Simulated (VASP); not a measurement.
Here is a VASP 6.6.1 calculation.

Contents of INCAR:

```
SYSTEM = Sn3O
ALGO     = Normal         ! electronic algorithm
EDIFF    = 1E-6           ! SCF threshold, eV
ENCUT    = 600            ! plane-wave cutoff, eV
GGA      = CA             ! functional
GGA_COMPAT= .FALSE.      
ISIF     = 2              ! what is computed and relaxed
ISMEAR   = 1              ! smearing method
LASPH    = .TRUE.         ! aspherical terms in the spheres
LCHARG   = .FALSE.        ! write CHGCAR
LREAL    = .FALSE.        ! projectors in reciprocal space
LWAVE    = .FALSE.        ! write WAVECAR
NBANDS   = 32             ! bands
NELM     = 120            ! most SCF steps
PREC     = Accurate       ! precision mode
SIGMA    = 0.05           ! smearing width, eV
```

The input KPOINTS:

```
k-points
0
G
  6 6 6
  0 0 0
```

File POSCAR:

```
Sn3O
1.0
    4.3458507177      0.0000000000      0.0000000000
    0.0000000000      4.3458507177      0.0000000000
    0.0000000000      0.0000000000      4.3458507177
O Sn
1 3
Direct
    0.0000000000      0.0000000000      0.0000000000
    0.0000000000      0.5000000000      0.5000000000
    0.5000000000      0.0000000000      0.5000000000
    0.5000000000      0.5000000000      0.0000000000
```

Potentials or basis: VASP PAW LDA potentials, release 64 (O, Sn_d).

Launch:

```console
$ cat potpaw_LDA.64/O/POTCAR potpaw_LDA.64/Sn_d/POTCAR > POTCAR
$ mpirun -np 1 vasp_std > vasp.out
```

**Question.** Estimate the pressure.

**Answer.** -0.3 GPa.

**Question.** Estimate the band gap on the k mesh.

**Answer.** Zero (bands 24 and 25 overlap by 1.27 eV).

Caveat: spin-orbit coupling is left out, which moves the levels of the heavy elements.

Run time: the LDA single point behind this (4 atoms in its input) took 42 s of wall time on one MPI rank of Intel Xeon 8481C. The host was shared with other jobs, which can slow a run.
